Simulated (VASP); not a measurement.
# NaI: elastic constants with PBEsol

Crystal: NaI.

```
Na I
1.0
     0.00000    3.14450    3.14450
     3.14450    0.00000    3.14450
     3.14450    3.14450    0.00000
Na I
1 1
Direct
  0.00000 0.00000 0.00000
  0.50000 0.50000 0.50000
```

```yaml
Program: VASP 6.6.1
Task: elastic constants
Functional: PBEsol
Potentials_or_basis: VASP PAW PBE potentials, release 64 (Na_pv, I)
Cutoff: 600 eV
k_mesh: 8 × 8 × 8
Occupations: gaussian, width 0.01 eV
Spin: no spin polarisation
Dipole_correction: no
Ions_in_elastic_constants: relaxed
Further_INCAR_settings: ALGO = Normal; EDIFF = 1e-08; IBRION = 6; POTIM = 0.015; NSW = 1; ISIF = 3
```

```
Elastic constants C11, C12, C44                         : 48, 9, 7 GPa
Voigt bulk modulus                                      : 22 GPa
Highest phonon frequency at Γ, LO-TO splitting left out : 137 cm⁻¹
```

Phonon frequencies in cm⁻¹ (negative: imaginary):
```tsv
q point	frequencies
(0.000, 0.000, 0.000)	0 0 0 137 137 137
```

Elastic tensor in Voigt notation (GPa, in the Cartesian axes of the cell as first typed):
```
48  9  9  0  0  0
 9 48  9  0  0  0
 9  9 48  0  0  0
 0  0  0  7  0  0
 0  0  0  0  7  0
 0  0  0  0  0  7
```

Clamped-ion elastic tensor (GPa):
```
48  9  9  0  0  0
 9 48  9  0  0  0
 9  9 48  0  0  0
 0  0  0  7  0  0
 0  0  0  0  7  0
 0  0  0  0  0  7
```

It took 5.8 min on 1 thread of Intel(R) Xeon(R) 6975P-C (Granite Rapids), on a shared host, peak memory 0.37 GiB.

On the elastic constants: the cell is under a pressure of 1.1 GPa, the mean of the first three numbers on OUTCAR's first "in kB" line. By the convention of its IBRION = 6 tables, VASP leaves the pressure out of the nine constants of the upper-left block (C11, C12, …, C33). The slopes of stress against strain, which give the moduli and decide stability, include it. So 1.1 GPa was added to those nine, and the others, such as C44, are unchanged. That makes C11 48 GPa in place of 47, and the Voigt bulk modulus 22 GPa in place of 21.

Caveat: the cell is under stress, which shifts elastic constants; the PAW data sets were made with another functional, which shifts forces and pressure a little.
